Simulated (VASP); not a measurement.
Set up this calculation in VASP 6.6.1, as the native input.

| Quantity | Value |
| --- | --- |
| Task | single point |
| Functional | PBE |
| Potentials or basis | VASP PAW PBE potentials, release 64 (B, P) |
| Cutoff | 500 eV |
| k mesh | 8 × 8 × 8 |
| Occupations | fermi-dirac, width 0.05 eV |
| Spin | no spin polarisation |
| Dipole correction | no |
| Further INCAR settings | ALGO = Normal; EDIFF = 1e-06; NBANDS = 11 |

The structure of BP lies in POSCAR:

```
BP
1.0
   -0.0075633333      2.2690000000      2.2690000000
    2.2690000000     -0.0075633333      2.2690000000
    2.2614366667      2.2614366667      0.0000000000
B P
1 1
Direct
    0.0000000000      0.0000000000      0.0000000000
    0.2500000000      0.2500000000      0.2500000000
```

These files were run (other wordings do the same):

INCAR

```
ALGO = Normal ; EDIFF = 1E-6
ENCUT = 500 ; GGA = PE
GGA_COMPAT = F ; ISIF = 2
ISMEAR = -1 ; LASPH = T
LCHARG = F ; LREAL = F
LWAVE = F ; NBANDS = 11
NELM = 120 ; PREC = Accurate
SIGMA = 0.05
```

KPOINTS

```
k-points
0
Gamma
  8 8 8
```

Potentials or basis: VASP PAW PBE potentials, release 64 (B, P).

The run is started by

```console
$ cat potpaw_PBE.64/B/POTCAR potpaw_PBE.64/P/POTCAR > POTCAR
$ mpirun -np 1 vasp_std > vasp.out
```

Results of the run:

```yaml
Pressure: 0.9 GPa
Largest_force: 0.048 eV/Å
Band_gap_on_the_k_mesh: 1.26 eV (least direct gap 3.32 eV)
```

It took 12 s on 1 thread of Intel(R) Xeon(R) Platinum 8259CL CPU @ 2.50GHz (Skylake/Cascade Lake), on a shared host, peak memory 0.14 GiB.
